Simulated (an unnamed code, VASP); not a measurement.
**Pt in VASP and in the unnamed code**

INCAR

```
SYSTEM = Pt
PREC = Accurate ; ENCUT = 520
EDIFF = 1E-6 ; ISMEAR = 0
SIGMA = 0.15 ; LREAL = .FALSE.
LASPH = .TRUE. ; NELM = 80
ALGO = Fast ; ISIF = 2
LWAVE = .FALSE. ; LCHARG = .FALSE.
GGA = CA ; NBANDS = 11
```

The input KPOINTS:

```
regular mesh
0
G
  20 20 20
  0 0 0
```

Contents of POSCAR:

```
Pt
1.0
   -0.2920150933      1.7618243960      1.7618243960
    1.7618243960     -0.2920150933      1.7618243960
    1.7618243960      1.7618243960     -0.2920150933
Pt
1
Direct
    0.0000000000      0.0000000000      0.0000000000
```

Input for the unnamed code:

```yaml
crystal:
  lattice:
    - [-0.2920150933, 1.761824396, 1.761824396]
    - [1.761824396, -0.2920150933, 1.761824396]
    - [1.761824396, 1.761824396, -0.2920150933]
  atoms:
    - { symbol: Pt, position: [0.0, 0.0, 0.0] }
basis:
  ecutwfc: 420
kpoints:
  mp_grid: { grid: [20, 20, 20] }
hamiltonian:
  xc: lda
  pseudopotentials: { kind: paw, paw: { folder: soft_1 } }
scf:
  occupations: { method: gaussian, width: 0.15 }
output:
  forces: true
  stress: true
  eigenvalues: true
  write_density: true
  write_potential: true
  elf: true
  volumetric_format: npy
```

Change from the starting cell: equal engineering shear yz, xz and xy -0.1500, equal normal strain along x, y and z -0.0200.

Alike in both runs: task single point; functional LDA; k mesh 20 × 20 × 20; occupations gaussian, width 0.15 eV; no spin polarisation.

```csv
,VASP,unnamed code
version,VASP 6.6.1,unnamed code
potentials or method,"VASP PAW LDA potentials, release 64 (Pt), cutoff 520 eV","scalar-relativistic, plane waves, PAW"
valence electrons in the cell,10,18
```

The unnamed code gave:

* gap on the k mesh at the Fermi level (eV): none
* pressure (GPa): 50.2
* traceless stress, the component that is largest in VASP (GPa): 19.18

Question: Estimate VASP's values.

Answer: gap on the k mesh at the Fermi level (eV): none; pressure (GPa): 51.7; traceless stress, the component that is largest in VASP (GPa): 19.35.

LDA's correlation is that of Perdew and Zunger in VASP and of Perdew and Wang (1992) in the unnamed code. A gap of «none» marks a metal or a gap that the smearing closes. Both programs put the cell under a high pressure, so it lies far from rest at this level. VASP's potentials hold 10 valence electrons a cell and the unnamed code's 18, so a difference there can come from the potentials and not from the codes.

Neither program's run includes spin-orbit coupling.

Run times:

- unnamed code: 5.8 s of wall time on 1 thread of an Intel Xeon 6975P-C (Granite Rapids), started by `dft run input.yaml --threads 1 --pin off --max-ram 2048MiB --backend cpu --events-out ev --progress --plain --runs-dir out`.

Each time is that of a single run on a host shared with other jobs, which can slow it. A time includes anything else that the run computed. The unnamed code was a development build.
